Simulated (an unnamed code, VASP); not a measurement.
**Hg in VASP and in the unnamed code**

File INCAR:

```
ALGO = Normal
EDIFF = 1E-7
ENCUT = 520
GGA = RE
ISIF = 2
ISMEAR = -1
LASPH = T
LCHARG = F
LREAL = F
LWAVE = F
NBANDS = 32
NELM = 100
PREC = Accurate
SIGMA = 0.1
```

Contents of KPOINTS:

```
k-points
0
Gamma
  8 8 2
```

The input POSCAR:

```
Hg
1.0
    5.3115876754      0.0000000000      0.0000000000
   -2.6557938377      4.5999698613      0.0000000000
    0.0000000000      0.0000000000     17.0846985619
Hg
4
Direct
    0.0000000000      0.0000000000      0.0000000000
    0.0000000000      0.0000000000      0.5000000000
    0.3333333333      0.6666666667      0.2500000000
    0.6666666667      0.3333333333      0.7500000000
```

Input for the unnamed code:

```yaml
crystal:
  lattice:
    - [5.3115876754, 0.0, 0.0]
    - [-2.6557938377, 4.5999698613, 0.0]
    - [0.0, 0.0, 17.0846985619]
  atoms:
    - { symbol: Hg, position: [0.0, 0.0, 0.0] }
    - { symbol: Hg, position: [0.0, 0.0, 0.5] }
    - { symbol: Hg, position: [0.3333333333, 0.6666666667, 0.25] }
    - { symbol: Hg, position: [0.6666666667, 0.3333333333, 0.75] }
hamiltonian:
  xc: revpbe
  pseudopotentials:
    kind: paw
    paw:
      Hg: "pseudopotentials/Hg.paw"
basis:
  ecutwfc: 420
  fft_grid_basis: typed
kpoints:
  mp_grid: { grid: [8, 8, 2], shift: [0, 0, 0] }
magnetization:
  spin_polarized: false
scf:
  occupations: { method: fermi_dirac, width: 0.1 }
  lower_state_search: "off"
output:
  stress: true
```

Alike in both runs: task single point; functional revPBE; k mesh 8 × 8 × 2; occupations fermi-dirac, width 0.1 eV; no spin polarisation.

|  | VASP | unnamed code |
| --- | --- | --- |
| version | VASP 6.6.1 | unnamed code |
| potentials or method | VASP PAW PBE potentials, release 64 (Hg) | plane waves (420 eV) with PAW, scalar-relativistic |
| plane-wave cutoff (eV) | 520 | 420 |
| valence electrons in the cell | 48 | 80 |

|  | VASP | unnamed code | unnamed code less VASP |
| --- | --- | --- | --- |
| pressure (GPa) | 0.0 | 0.1 | +0.02 |

VASP's potentials were made for PBE, not for revPBE. VASP's potentials hold 48 valence electrons a cell and the unnamed code's 80, so a difference there can come from the potentials and not from the codes.

Spin-orbit coupling is off throughout.

How long it took:

- unnamed code: 7.3 s of wall time on 2 threads of an Arm Neoverse V1.

Each time is that of a single run on a shared host, so it is rough. A run may also have computed things that aren't shown. The unnamed code was a development build.
